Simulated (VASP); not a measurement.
# Zn (Pm-3m) in VASP: relaxation of cell and atoms with PBEsol

Aim: the relaxation of cell and atoms of Zn with PBEsol.

Program: VASP 6.6.1. These are calculated values, not measurements. Logs are shortened: lines on timing, memory, paths and dates and some standing lists are left out, and cuts for length are marked.

## (1) The cell of the first run

It takes space group Pm-3m (No. 221, cubic). The conventional cell has a = 2.228 Å, b = 2.228 Å, c = 2.228 Å, α = 90.00°, β = 90.00°, γ = 90.00°. Zn (site symmetry m-3m) has 6 Zn at 2.23 Å within 2.9 Å.

This isn't the form of Zn at room conditions, which is hcp.

## (2) Relaxation of cell and atoms, PBEsol, target pressure 74 GPa, at which the enthalpy is minimised

INCAR reads:

```
SYSTEM = Zn
ALGO = Normal
EDIFF = 1E-7
EDIFFG = -0.005
ENCUT = 500
GGA = PS
GGA_COMPAT = .FALSE.
IBRION = 2
ISIF = 3
ISMEAR = -1
LASPH = .TRUE.
LCHARG = .FALSE.
LREAL = .FALSE.
LWAVE = .FALSE.
NELM = 120
NELMIN = 4
NSW = 32
PREC = Accurate
PSTRESS = 740.0
SIGMA = 0.1
```

KPOINTS reads:

```
k-points
0
G
  17 17 17
  0 0 0
```

POSCAR reads:

```
Zn
1.0
    2.2278013639      0.0000000000      0.0000000000
    0.0000000000      2.2278013639      0.0000000000
    0.0000000000      0.0000000000      2.2278013639
Zn
1
Direct
    0.0000000000      0.0000000000      0.0000000000
```

Potentials or basis: VASP PAW PBE potentials, release 64 (Zn).

The run is started by

```sh
$ cat potpaw_PBE.64/Zn/POTCAR > POTCAR
$ mpirun -np 1 vasp_std > vasp.out
```

OUTCAR:

```text
SYSTEM = Zn
   EDIFF = 1E-7
   EDIFFG = -0.005
   ENCUT = 500
   GGA = PS
   IBRION = 2
   ISIF = 3
   ISMEAR = -1
   LASPH = .TRUE.
   LREAL = .FALSE.
   NELM = 120
   NELMIN = 4
   NSW = 32
   PREC = Accurate
   PSTRESS = 740.0

 ion  position               nearest neighbor table
   1  0.000  0.000  0.000-

  LATTYP: Found a simple cubic cell.
 ALAT       =     2.2278013639

  Lattice vectors:

 A1 = (   2.2278013639,   0.0000000000,   0.0000000000)
 A2 = (   0.0000000000,   2.2278013639,   0.0000000000)
 A3 = (   0.0000000000,   0.0000000000,   2.2278013639)

Analysis of symmetry for initial positions (statically):
=====================================================================
 Subroutine PRICEL returns:
 Original cell was already a primitive cell.

 Routine SETGRP: Setting up the symmetry group for a
 simple cubic supercell.

 Subroutine GETGRP returns: Found 48 space group operations
 (whereof 48 operations were pure point group operations)
 out of a pool of 48 trial point group operations.

The static configuration has the point symmetry O_h .

Analysis of symmetry for dynamics (positions and initial velocities):
=====================================================================
 Subroutine PRICEL returns:
 Original cell was already a primitive cell.

 Routine SETGRP: Setting up the symmetry group for a
 simple cubic supercell.

 Subroutine GETGRP returns: Found 48 space group operations
 (whereof 48 operations were pure point group operations)
 out of a pool of 48 trial point group operations.

The dynamic configuration has the point symmetry O_h .

 Subroutine INISYM returns: Found 48 space group operations
 (whereof 48 operations are pure point group operations),
 and found     1 'primitive' translations

----------------------------------------------------------------------------------------

                                     Primitive cell

  volume of cell :      11.0568

  direct lattice vectors                    reciprocal lattice vectors
     2.227801364  0.000000000  0.000000000     0.448873053  0.000000000  0.000000000
     0.000000000  2.227801364  0.000000000     0.000000000  0.448873053  0.000000000
     0.000000000  0.000000000  2.227801364     0.000000000  0.000000000  0.448873053

  length of vectors
     2.227801364  2.227801364  2.227801364     0.448873053  0.448873053  0.448873053

  position of ions in fractional coordinates (direct lattice)
     0.000000000  0.000000000  0.000000000

  ion indices of the primitive-cell ions
   primitive index   ion index
                 1           1

----------------------------------------------------------------------------------------

 KPOINTS: k-points

Automatic generation of k-mesh.
 Grid dimensions read from file:
 generate k-points for:   17   17   17

 Generating k-lattice:

  Cartesian coordinates                     Fractional coordinates (reciprocal lattice)
     0.026404297  0.000000000  0.000000000     0.058823529  0.000000000  0.000000000
     0.000000000  0.026404297  0.000000000     0.000000000  0.058823529  0.000000000
     0.000000000  0.000000000  0.026404297     0.000000000  0.000000000  0.058823529

  Length of vectors
     0.026404297  0.026404297  0.026404297

  Shift w.r.t. Gamma in fractional coordinates (k-lattice)
     0.000000000  0.000000000  0.000000000

 Subroutine IBZKPT returns following result:
 ===========================================

 Found    165 irreducible k-points:

 Following reciprocal coordinates:
            Coordinates               Weight
  0.000000  0.000000  0.000000      1.000000
  0.058824  0.000000  0.000000      6.000000
  0.117647  0.000000  0.000000      6.000000
  0.176471  0.000000  0.000000      6.000000
  0.235294  0.000000  0.000000      6.000000
  0.294118  0.000000  0.000000      6.000000
[... 16 lines left out ...]
  0.411765  0.117647  0.000000     24.000000
  0.470588  0.117647  0.000000     24.000000
 [... further k-points ...]
   k-points           NKPTS =    165   k-points in BZ     NKDIM =    165   number of bands    NBANDS=     10
   number of dos      NEDOS =    301   number of ions     NIONS =      1
   total plane-waves  NPLWV =   4096
   dimension x,y,z NGX =    16 NGY =   16 NGZ =   16
   dimension x,y,z NGXF=    32 NGYF=   32 NGZF=   32
   ions per type =               1
   NGX,Y,Z   is equivalent  to a cutoff of  11.94, 11.94, 11.94 a.u.
   NGXF,Y,Z  is equivalent  to a cutoff of  23.88, 23.88, 23.88 a.u.
 SYSTEM =  Zn
   PREC   = accura    normal or accurate (medium, high low for compatibility)
   ISTART =      0    job   : 0-new  1-cont  2-samecut
   ICHARG =      2    charge: 1-file 2-atom 10-const
   ISPIN  =      1    spin polarized calculation?
   LNONCOLLINEAR =      F non collinear calculations
   LSORBIT =      F    spin-orbit coupling
   LASPH  =      T    aspherical Exc in radial PAW
   ENCUT  =  500.0 eV  36.75 Ry    6.06 a.u.   4.06  4.06  4.06*2*pi/ulx,y,z
   NELM   =    120;   NELMIN=  4; NELMDL= -5     # of ELM steps
   EDIFF  = 0.1E-06   stopping-criterion for ELM
   LREAL  =      F    real-space projection
   EDIFFG = -.5E-02   stopping-criterion for IOM
   NSW    =     32    number of steps for IOM
   IBRION =      2    ionic relax: 0-MD 1-quasi-New 2-CG
   NFREE  =      1    steps in history (QN), initial steepest desc. (CG)
   ISIF   =      3    stress and relaxation
   ISYM   =      2    0-nonsym 1-usesym 2-fastsym
   POTIM  = 0.5000    time-step for ionic-motion
   TEBEG  =    0.0;   TEEND  =   0.0 temperature during run
   PSTRESS=  740.0 pullay stress
   NELECT =      12.0000    total number of electrons
   NUPDOWN=      -1.0000    fix difference up-down
   EMIN   =  10.00;   EMAX   =-10.00  energy-range for DOS
   EFERMI =   0.00;   METHOD = LEGACY
   ISMEAR =    -1;   SIGMA  =   0.10  broadening in eV -4-tet -1-fermi 0-gaus
   EFERMI_NEDOS =   21; number of points for ismear=-14 and -15
   IALGO  =     38    algorithm
   IMIX   =      4    mixing-type and parameters
     AMIX     =   0.40;   BMIX     =  1.00
     AMIX_MAG =   1.60;   BMIX_MAG =  1.00
  volume/ion in A,a.u.               =      11.06        74.61
  Fermi-wavevector in a.u.,A,eV,Ry     =   1.682385  3.179247 38.510203  2.830420
  Thomas-Fermi vector in A             =   2.765774
   LORBIT       =      0    0 simple, 1 ext, 2 COOP (PROOUT), +10 PAW based schemes
   GGA     = PS    functional components
   LHFCALC =     F    Hartree Fock is set to
   AEXX    =    0.0000 exact exchange contribution
   IVDW    =     0    specifies the selected vdW correction
   LEPSILON=     F    determine dielectric tensor
   LRPA    =     F    only Hartree local field effects (RPA)
 conjugate gradient relaxation of ions
 non-spin polarized calculation
  energy-cutoff  :      500.00
  volume of cell :       11.06
 maximum number of plane-waves:       292
   NGX =  9   NGY =  9   NGZ =  9

--------------------------------------- Ionic step        1  -------------------------------------------

 number of electron      11.9999975 magnetization

 Free energy of the ion-electron system (eV)
  ---------------------------------------------------
  ext. energy  EPLUGINS =         0.00000000
  ---------------------------------------------------
  free energy    TOTEN  =        -0.38686940 eV

  energy without entropy =       -0.37809858  energy(sigma->0) =       -0.38248399

------------------------ aborting loop because EDIFF is reached ----------------------------------------

  FORCE on cell =-STRESS in cart. coord.  units (eV):
  Direction    XX          YY          ZZ          XY          YZ          ZX
  --------------------------------------------------------------------------------------
  -------------------------------------------------------------------------------------
  Total        5.2235508      5.2235508      5.2235508      0.0000000      0.0000000      0.0000000
  in kB      756.9148141    756.9148141    756.9148141      0.0000000      0.0000000      0.0000000
  external PRESSURE =      16.9148141 kB  Pullay stress =     740.0000000 kB
[... 59 lines left out ...]
  enthalpy is  TOTEN    =         4.7214846503 eV   P V=        5.1935823754

--------------------------------------- Ionic step        3  -------------------------------------------

 number of electron      11.9999981 magnetization

 Free energy of the ion-electron system (eV)
  ---------------------------------------------------
  ext. energy  EPLUGINS =         0.00000000
  ---------------------------------------------------
  free energy    TOTEN  =        -0.41131243 eV

  energy without entropy =       -0.40253652  energy(sigma->0) =       -0.40692448

 E-fermi :   5.4510     XC(G=0): -13.4040

 val. band max:        5.3691734709   @ k =   0.4706   0.2941   0.1176
 cond. band min:       5.5376478187   @ k =   0.4118   0.4118   0.2353
 fundamental gap:      0.1684743478
 Fermi energy:         5.4509759638

 k-point     1 :       0.0000    0.0000    0.0000
  band No.  band energies     occupation
      1      -7.6700      2.00000
      2      -4.8113      2.00000
      3      -4.8113      2.00000
      4      -2.0859      2.00000
      5      -2.0859      2.00000
      6      -2.0859      2.00000
      7      22.1629      0.00000
      8      22.1629      0.00000
      9      22.1629      0.00000
     10      25.6380      0.00000
[... 287 lines left out ...]
 k-point    24 :       0.4706    0.1176    0.0000
  band No.  band energies     occupation
      1      -4.4714      2.00000
      2      -4.1842      2.00000
      3      -3.3695      2.00000
      4      -2.8818      2.00000
      5      -2.1151      2.00000
      6       0.5501      2.00000
      7       3.5623      2.00000
      8      24.3543      0.00000
      9      26.0325      0.00000
     10      30.0667      0.00000

 [... further k-points ...]

------------------------ aborting loop because EDIFF is reached ----------------------------------------

  FORCE on cell =-STRESS in cart. coord.  units (eV):
  Direction    XX          YY          ZZ          XY          YZ          ZX
  --------------------------------------------------------------------------------------
  -------------------------------------------------------------------------------------
  Total        5.1321603      5.1321603      5.1321603      0.0000000      0.0000000     -0.0000000
  in kB      740.1696343    740.1696343    740.1696343      0.0000000      0.0000000     -0.0000000
  external PRESSURE =       0.1696343 kB  Pullay stress =     740.0000000 kB
[... 16 lines left out ...]
  FREE ENERGIE OF THE ION-ELECTRON SYSTEM (eV)
  ---------------------------------------------------
  free  energy   TOTEN  =        -0.4113124333 eV

  energy  without entropy=       -0.4025365193  energy(sigma->0) =       -0.40692448

  enthalpy is  TOTEN    =         4.7196716998 eV   P V=        5.1309841331

 reached required accuracy - stopping structural energy minimisation
```

Wall time 17 s (1 thread of Intel Xeon (Emerald Rapids), shared host); peak memory 0.13 GiB.

Results:

```yaml
Free_energy: -0.4113 eV
Relaxed_volume: 11.11 Å³/atom
Relaxed_cell: a = 2.231 Å, b = 2.231 Å, c = 2.231 Å, α = 90.00°, β = 90.00°, γ = 90.00°
Space_group_after_relaxing_to_0.1_Å: Pm-3m (No. 221)
Energy_change_on_relaxing_the_run_minimises_the_enthalpy: -24.4 meV/atom
Ionic_steps: 3
Pressure_after_relaxing: 74.0 GPa
Band_gap_on_the_k_mesh: zero (bands 6 and 7 overlap by 9.16 eV)
```

Step by step:
```
step  energy change (eV)  largest force (eV/Å)  pressure (GPa)  volume (Å³)
   1              0.0000                0.0000           75.69        11.06
   2             -0.0852                0.0000           69.78        11.24
   3             -0.0244                0.0000           74.02        11.11
```

Final structure:
```yaml
crystal:
  lattice:
    - [2.23131, 0.00000, 0.00000]
    - [0.00000, 2.23131, 0.00000]
    - [0.00000, 0.00000, 2.23131]
  atoms:
    - { symbol: Zn, position: [0.00000, 0.00000, 0.00000] }
```

Caveat: the cell is relaxed towards a set pressure, so the run minimises the enthalpy, not the energy; the PAW data sets were made with another functional, which shifts forces and pressure a little.

The gap in the log of VASP goes by the Fermi energy; the results here count the filled bands.